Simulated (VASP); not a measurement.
Write the native input for VASP 6.6.1 that does the following.

```yaml
Task: single point
Functional: PBE
Potentials_or_basis: VASP PAW PBE potentials, release 64 (Mg, H)
Cutoff: 520 eV
k_mesh: 8 × 8 × 8
Occupations: gaussian, width 0.02 eV
Spin: no spin polarisation
Dipole_correction: no
Further_INCAR_settings: ALGO = Normal; EDIFF = 1e-06; NBANDS = 13
```

The structure of MgH2 lies in POSCAR:

```
MgH2
1.0
   -1.9395161298      1.9395161298      4.8350569740
    1.9395161298     -1.9395161298      4.8350569740
    1.9395161298      1.9395161298     -4.8350569740
Mg H
2 4
Direct
    0.0000000000      0.0000000000      0.0000000000
    0.7500000000      0.2500000000      0.5000000000
    0.7915440363      0.7915440363      0.0000000000
    0.9584559637      0.4584559637      0.5000000000
    0.5415440363      0.0415440363      0.5000000000
    0.2084559637      0.2084559637      0.0000000000
```

The input as run:

INCAR

```
PREC = Accurate
ENCUT = 520
EDIFF = 1E-6
ISMEAR = 0
SIGMA = 0.02
LREAL = F
LASPH = T
NELM = 80
ALGO = Normal
ISIF = 2
LWAVE = F
LCHARG = F
GGA = PE
NBANDS = 13
```

KPOINTS

```
Automatic mesh
0
Gamma
  8 8 8
```

Potentials or basis: VASP PAW PBE potentials, release 64 (Mg, H).

Run with:

```console
$ cat potpaw_PBE.64/Mg/POTCAR potpaw_PBE.64/H/POTCAR > POTCAR
$ mpirun -np 1 vasp_std > vasp.out
```

Results of the run:

```json
{"Pressure": "-2.5 GPa", "Band gap on the k mesh": "3.33 eV (least direct gap 4.63 eV)"}
```

Run time: 43 s on 1 thread of Intel Xeon 8481C (shared host), peak memory 0.28 GiB.
